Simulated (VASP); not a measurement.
# Fe (Im-3m) in VASP: single point with PBE

Aim: the single point of Fe with PBE.

Everything below comes from runs of VASP 6.6.1. Logs are shortened: lines on timing, memory, paths and dates and some standing lists are left out, and cuts for length are marked.

## (1) The cell of the first run

Symmetry: Im-3m, No. 229, cubic system. Conventional cell: a = 2.886 Å, b = 2.886 Å, c = 2.886 Å, α = 90.00°, β = 90.00°, γ = 90.00°. Within 3.3 Å of Fe (site symmetry m-3m) lie 14 Fe at 2.50 to 2.89 Å.

## (2) Single point, PBE, collinear spin, ferromagnetic start

File INCAR:

```
SYSTEM = Fe
PREC     = Accurate       ! precision mode
ENCUT    = 600            ! plane-wave cutoff, eV
EDIFF    = 1E-6           ! SCF threshold, eV
ISMEAR   = -1             ! smearing method
SIGMA    = 0.05           ! smearing width, eV
LREAL    = .FALSE.        ! projectors in reciprocal space
LASPH    = .TRUE.         ! aspherical terms in the spheres
NELM     = 200            ! most SCF steps
ALGO     = Normal         ! electronic algorithm
ISIF     = 2              ! what is computed and relaxed
LWAVE    = .FALSE.        ! write WAVECAR
LCHARG   = .TRUE.         ! write CHGCAR
ISPIN    = 2              ! spin polarisation
MAGMOM   = 2.55           ! initial moments
LORBIT   = 11             ! projections on sites
LMAXMIX  = 4              ! l up to which the mixer works
GGA      = PE             ! functional
LELF     = .TRUE.         ! ELF
LVHAR    = .TRUE.       
NBANDS   = 14             ! bands
GGA_COMPAT= .FALSE.
```

File KPOINTS:

```
regular mesh
0
G
  20 20 20
  0 0 0
```

File POSCAR:

```
Fe
1.0
   -1.4430000000      1.4430000000      1.4430000000
    1.4430000000     -1.4430000000      1.4430000000
    1.4430000000      1.4430000000     -1.4430000000
Fe
1
Direct
    0.0000000000      0.0000000000      0.0000000000
```

Potentials or basis: VASP PAW PBE potentials, release 64 (Fe).

The run is started by

```
$ cat potpaw_PBE.64/Fe/POTCAR > POTCAR
$ mpirun -np 1 vasp_std > vasp.out
```

OUTCAR:

```text
SYSTEM = Fe
   PREC = Accurate
   ENCUT = 600
   EDIFF = 1E-6
   ISMEAR = -1
   LREAL = .FALSE.
   LASPH = .TRUE.
   NELM = 200
   ISIF = 2
   ISPIN = 2
   LORBIT = 11
   GGA = PE

 ion  position               nearest neighbor table
   1  0.000  0.000  0.000-

  LATTYP: Found a body centered cubic cell.
 ALAT       =     2.8860000000

  Lattice vectors:

 A1 = (  -1.4430000000,   1.4430000000,   1.4430000000)
 A2 = (   1.4430000000,  -1.4430000000,   1.4430000000)
 A3 = (   1.4430000000,   1.4430000000,  -1.4430000000)

Analysis of symmetry for initial positions (statically):
=====================================================================
 Subroutine PRICEL returns:
 Original cell was already a primitive cell.

 Routine SETGRP: Setting up the symmetry group for a
 body centered cubic supercell.

 Subroutine GETGRP returns: Found 48 space group operations
 (whereof 48 operations were pure point group operations)
 out of a pool of 48 trial point group operations.

The static configuration has the point symmetry O_h .

Analysis of symmetry for dynamics (positions and initial velocities):
=====================================================================
 Subroutine PRICEL returns:
 Original cell was already a primitive cell.

 Routine SETGRP: Setting up the symmetry group for a
 body centered cubic supercell.

 Subroutine GETGRP returns: Found 48 space group operations
 (whereof 48 operations were pure point group operations)
 out of a pool of 48 trial point group operations.

The dynamic configuration has the point symmetry O_h .

Analysis of structural, dynamic, and magnetic symmetry:
=====================================================================
 Subroutine PRICEL returns:
 Original cell was already a primitive cell.

 Routine SETGRP: Setting up the symmetry group for a
 body centered cubic supercell.

 Subroutine GETGRP returns: Found 48 space group operations
 (whereof 48 operations were pure point group operations)
 out of a pool of 48 trial point group operations.

The overall configuration has the point symmetry O_h .

 Subroutine INISYM returns: Found 48 space group operations
 (whereof 48 operations are pure point group operations),
 and found     1 'primitive' translations

----------------------------------------------------------------------------------------

                                     Primitive cell

  volume of cell :      12.0187

  direct lattice vectors                    reciprocal lattice vectors
    -1.443000000  1.443000000  1.443000000     0.000000000  0.346500347  0.346500347
     1.443000000 -1.443000000  1.443000000     0.346500347  0.000000000  0.346500347
     1.443000000  1.443000000 -1.443000000     0.346500347  0.346500347  0.000000000

  length of vectors
     2.499349315  2.499349315  2.499349315     0.490025489  0.490025489  0.490025489

  position of ions in fractional coordinates (direct lattice)
     0.000000000  0.000000000  0.000000000

  ion indices of the primitive-cell ions
   primitive index   ion index
                 1           1

----------------------------------------------------------------------------------------

 KPOINTS: regular mesh

Automatic generation of k-mesh.
 Grid dimensions read from file:
 generate k-points for:   20   20   20

 Generating k-lattice:

  Cartesian coordinates                     Fractional coordinates (reciprocal lattice)
     0.000000000  0.017325017  0.017325017     0.050000000  0.000000000  0.000000000
     0.017325017  0.000000000  0.017325017     0.000000000  0.050000000  0.000000000
     0.017325017  0.017325017  0.000000000     0.000000000  0.000000000  0.050000000

  Length of vectors
     0.024501274  0.024501274  0.024501274

  Shift w.r.t. Gamma in fractional coordinates (k-lattice)
     0.000000000  0.000000000  0.000000000

 Subroutine IBZKPT returns following result:
 ===========================================

 Found    256 irreducible k-points:

 Following reciprocal coordinates:
            Coordinates               Weight
  0.000000  0.000000  0.000000      1.000000
  0.050000  0.000000  0.000000     12.000000
  0.100000  0.000000  0.000000     12.000000
  0.150000  0.000000  0.000000     12.000000
  0.200000  0.000000  0.000000     12.000000
  0.250000  0.000000  0.000000     12.000000
[... 16 lines left out ...]
  0.200000  0.100000  0.000000     48.000000
  0.250000  0.100000  0.000000     48.000000
 [... further k-points ...]
   k-points           NKPTS =    256   k-points in BZ     NKDIM =    256   number of bands    NBANDS=     14
   number of dos      NEDOS =    301   number of ions     NIONS =      1
   total plane-waves  NPLWV =   8000
   dimension x,y,z NGX =    20 NGY =   20 NGZ =   20
   dimension x,y,z NGXF=    40 NGYF=   40 NGZF=   40
   ions per type =               1
   NGX,Y,Z   is equivalent  to a cutoff of  13.30, 13.30, 13.30 a.u.
   NGXF,Y,Z  is equivalent  to a cutoff of  26.61, 26.61, 26.61 a.u.
 SYSTEM =  Fe
   PREC   = accura    normal or accurate (medium, high low for compatibility)
   ISTART =      0    job   : 0-new  1-cont  2-samecut
   ICHARG =      2    charge: 1-file 2-atom 10-const
   ISPIN  =      2    spin polarized calculation?
   LNONCOLLINEAR =      F non collinear calculations
   LSORBIT =      F    spin-orbit coupling
   LASPH  =      T    aspherical Exc in radial PAW
   ENCUT  =  600.0 eV  44.10 Ry    6.64 a.u.   4.99  4.99  4.99*2*pi/ulx,y,z
   NELM   =    200;   NELMIN=  2; NELMDL= -5     # of ELM steps
   EDIFF  = 0.1E-05   stopping-criterion for ELM
   LREAL  =      F    real-space projection
   EDIFFG = 0.1E-04   stopping-criterion for IOM
   NSW    =      0    number of steps for IOM
   IBRION =     -1    ionic relax: 0-MD 1-quasi-New 2-CG
   NFREE  =      0    steps in history (QN), initial steepest desc. (CG)
   ISIF   =      2    stress and relaxation
   ISYM   =      2    0-nonsym 1-usesym 2-fastsym
   POTIM  = 0.5000    time-step for ionic-motion
   TEBEG  =    0.0;   TEEND  =   0.0 temperature during run
   PSTRESS=    0.0 pullay stress
   NELECT =       8.0000    total number of electrons
   NUPDOWN=      -1.0000    fix difference up-down
   EMIN   =  10.00;   EMAX   =-10.00  energy-range for DOS
   EFERMI =   0.00;   METHOD = LEGACY
   ISMEAR =    -1;   SIGMA  =   0.05  broadening in eV -4-tet -1-fermi 0-gaus
   EFERMI_NEDOS =   21; number of points for ismear=-14 and -15
   IALGO  =     38    algorithm
   IMIX   =      4    mixing-type and parameters
     AMIX     =   0.40;   BMIX     =  1.00
     AMIX_MAG =   1.60;   BMIX_MAG =  1.00
  volume/ion in A,a.u.               =      12.02        81.11
  Fermi-wavevector in a.u.,A,eV,Ry     =   1.429394  2.701162 27.798962  2.043166
  Thomas-Fermi vector in A             =   2.549352
   LORBIT       =     11    0 simple, 1 ext, 2 COOP (PROOUT), +10 PAW based schemes
   GGA     = PE    functional components
   LHFCALC =     F    Hartree Fock is set to
   AEXX    =    0.0000 exact exchange contribution
   IVDW    =     0    specifies the selected vdW correction
   LEPSILON=     F    determine dielectric tensor
   LRPA    =     F    only Hartree local field effects (RPA)
 spin polarized calculation
  energy-cutoff  :      600.00
  volume of cell :       12.02
 maximum number of plane-waves:       420
   NGX =  9   NGY =  9   NGZ =  9

 number of electron       7.9999995 magnetization       2.2860837

 Free energy of the ion-electron system (eV)
  ---------------------------------------------------
  ext. energy  EPLUGINS =         0.00000000
  ---------------------------------------------------
  free energy    TOTEN  =        -8.22601581 eV

  energy without entropy =       -8.21781263  energy(sigma->0) =       -8.22191422

 E-fermi :   5.2266     XC(G=0): -12.7984

 val. band max:        5.2188584783   @ k =  -0.4500  -0.4500   0.2000
 cond. band min:       5.2278509675   @ k =  -0.4000   0.4000   0.0500
 fundamental gap:      0.0089924892
 Fermi energy:         5.2266067022

 spin component 1

 k-point     1 :       0.0000    0.0000    0.0000
  band No.  band energies     occupation
      1      -2.8418      1.00000
      2       3.0476      1.00000
      3       3.0476      1.00000
      4       3.0476      1.00000
      5       4.1595      1.00000
      6       4.1595      1.00000
      7      29.7350      0.00000
      8      29.7350      0.00000
      9      29.7350      0.00000
     10      34.4656      0.00000
     11      34.4656      0.00000
     12      36.4552      0.00000
     13      36.4553      0.00000
     14      36.4596      0.00000
[... 375 lines left out ...]
 k-point    24 :       0.2500    0.1000    0.0000
  band No.  band energies     occupation
      1       0.2207      1.00000
      2       2.3956      1.00000
      3       2.8166      1.00000
      4       4.0056      1.00000
      5       4.3379      1.00000
      6       4.9043      0.99842
      7      18.3689      0.00000
      8      22.7991      0.00000
      9      26.0308      0.00000
     10      29.5938      0.00000
     11      33.6990      0.00000
     12      35.1895      0.00000
     13      40.7915      0.00000
     14      42.7132      0.00000

 [... further k-points ...]

 spin component 2

 k-point     1 :       0.0000    0.0000    0.0000
  band No.  band energies     occupation
      1      -2.6870      1.00000
      2       5.0639      0.96279
      3       5.0641      0.96270
      4       5.0641      0.96270
      5       6.9808      0.00000
      6       6.9810      0.00000
      7      29.4502      0.00000
      8      29.4502      0.00000
      9      29.4502      0.00000
     10      34.6280      0.00000
     11      34.6280      0.00000
     12      37.1228      0.00000
     13      37.1228      0.00000
     14      37.1228      0.00000
[... 375 lines left out ...]
 k-point    24 :       0.2500    0.1000    0.0000
  band No.  band energies     occupation
      1       0.6374      1.00000
      2       4.2598      1.00000
      3       4.5204      1.00000
      4       6.6026      0.00000
      5       6.9766      0.00000
      6       7.2121      0.00000
      7      19.1216      0.00000
      8      23.2070      0.00000
      9      26.5913      0.00000
     10      29.8066      0.00000
     11      34.1980      0.00000
     12      35.5059      0.00000
     13      41.0025      0.00000
     14      43.1486      0.00000

 [... further k-points ...]

------------------------ aborting loop because EDIFF is reached ----------------------------------------

  FORCE on cell =-STRESS in cart. coord.  units (eV):
  Direction    XX          YY          ZZ          XY          YZ          ZX
  --------------------------------------------------------------------------------------
  -------------------------------------------------------------------------------------
  Total       -0.7017091     -0.7017091     -0.7017091      0.0000000      0.0000000     -0.0000000
  in kB      -93.5424412    -93.5424412    -93.5424412      0.0000000      0.0000000     -0.0000000
  external PRESSURE =     -93.5424412 kB  Pullay stress =       0.0000000 kB

 VOLUME and BASIS-vectors are now :
 -----------------------------------------------------------------------------
  energy-cutoff  :      600.00
  volume of cell :       12.02
      direct lattice vectors                 reciprocal lattice vectors
    -1.443000000  1.443000000  1.443000000     0.000000000  0.346500347  0.346500347
     1.443000000 -1.443000000  1.443000000     0.346500347  0.000000000  0.346500347
     1.443000000  1.443000000 -1.443000000     0.346500347  0.346500347  0.000000000

 POSITION                                       TOTAL-FORCE (eV/Angst)
 -----------------------------------------------------------------------------------
      0.00000      0.00000      0.00000        -0.000000      0.000000      0.000000
 -----------------------------------------------------------------------------------
    total drift:                                0.000000     -0.000000      0.000000

  FREE ENERGIE OF THE ION-ELECTRON SYSTEM (eV)
  ---------------------------------------------------
  free  energy   TOTEN  =        -8.2260158056 eV

  energy  without entropy=       -8.2178126336  energy(sigma->0) =       -8.22191422

 total charge

# of ion       s       p       d       tot
------------------------------------------
    1        0.464   0.491   6.204   7.158

 magnetization (x)

# of ion       s       p       d       tot
------------------------------------------
    1       -0.014  -0.055   2.362   2.293
```

It took 84 s on 1 thread of Intel Xeon 8481C, shared host; peak memory 0.19 GiB.

What came out:

* Free energy: -8.2260 eV
* Pressure: -9.4 GPa
* Net moment: 2.29 μB per cell
* Site moments: Fe +2.29 μB
* Valence electrons inside the program's atomic spheres: Fe 7.16

Caveat: the cell stands under tension.
